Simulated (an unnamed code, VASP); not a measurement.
## Two plane-wave programs on CaBC

```
Ca B C
1.0
     3.04546    0.00000    0.00000
    -1.52273    2.63744    0.00000
     0.00000    0.00000    7.75036
Ca B C
2 2 2
Direct
  0.00000 0.00000 0.00000
  0.00000 0.00000 0.50000
  0.66667 0.33333 0.25000
  0.33333 0.66667 0.75000
  0.66667 0.33333 0.75000
  0.33333 0.66667 0.25000
```

Alike in both runs: task single point; functional PBE; k mesh 24 × 24 × 8; occupations gaussian, width 0.15 eV; no spin polarisation.

|  | VASP | unnamed code |
| --- | --- | --- |
| version | VASP 6.6.1 | unnamed code |
| potentials or method | VASP PAW PBE potentials, release 64 (Ca_sv, B, C) | scalar-relativistic, plane waves, PAW |
| plane-wave cutoff (eV) | 520 | 420 |
| valence electrons in the cell | 34 | 34 |

The unnamed code gave:

| Quantity | Value |
| --- | --- |
| gap on the k mesh at the Fermi level (eV) | none |
| pressure (GPa) | -0.6 |
| traceless stress, the component that is largest in VASP (GPa) | 14.70 |

Problem. Which values does VASP return?

Solution. gap on the k mesh at the Fermi level (eV): none; pressure (GPa): -0.1; traceless stress, the component that is largest in VASP (GPa): 14.95.

A gap of «none» marks a metal or a gap that the smearing closes. The functional is the same, so the differences come from potentials, cutoffs and numerics.

Time and hardware:

|  | VASP | unnamed code |
| --- | --- | --- |
| wall time | not given | 43 s |
| run on | 1 core | 1 thread |
| processor | Intel Xeon 6975P-C (Granite Rapids) | Arm Neoverse N1 |
| launch command | `mpirun -np 1 vasp_std > vasp.out` | `dft run input.yaml --threads 1 --pin off --max-ram 2560MiB --backend cpu --events-out ev --progress --plain --runs-dir out` |

Each run was timed once on a host shared with other jobs, which can slow it. A run may also have computed things that aren't shown. The unnamed code was a development build. These times show the scale of the cost.
